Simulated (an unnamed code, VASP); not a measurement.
# One calculation of AlAs, two programs

```
Al As
1.0
     0.02830    2.84455    2.84455
     2.84455    0.02830    2.84455
     2.84455    2.84455    0.02830
Al As
1 1
Direct
  0.00000 0.00000 0.00000
  0.75000 0.75000 0.75000
```

Change from the starting cell: equal xy, yz and zx shear strains of +1 %.

Alike in both runs: task single point; functional PBEsol; k mesh 11 × 11 × 11; occupations fermi-dirac, width 0.05 eV; no spin polarisation.

```csv
,VASP,unnamed code
version,VASP 6.6.1,unnamed code
potentials or method,"VASP PAW PBE potentials, release 64 (Al, As), cutoff 500 eV","all-electron LAPW, scalar-relativistic"
```

|  | VASP | unnamed code | unnamed code less VASP |
| --- | --- | --- | --- |
| pressure (GPa) | 0.9 | 0.6 | -0.30 |
| traceless stress, the component that is largest in VASP (GPa) | -0.76 | -0.75 | +0.010 |
| rms of the force components (eV/Å) | 0.079 | 0.077 | -0.0020 |

VASP's potentials were made for PBE, not for PBEsol. Atom by atom the forces differ by 0.002 eV/Å (rms over components). The unnamed code ran all-electron here, and VASP with PAW potentials.

Cost of the runs:

- unnamed code: 44 s of wall time on 1 thread of an Intel Xeon Platinum 8488C (Sapphire Rapids), started by `dft run input.yaml --threads 1 --pin off --max-ram 3072MiB --backend cpu --events-out ev --progress --plain --runs-dir out`.

Each time is that of a single run on a host shared with other jobs, which can slow it. A time includes anything else that the run computed. The unnamed code was a development build.
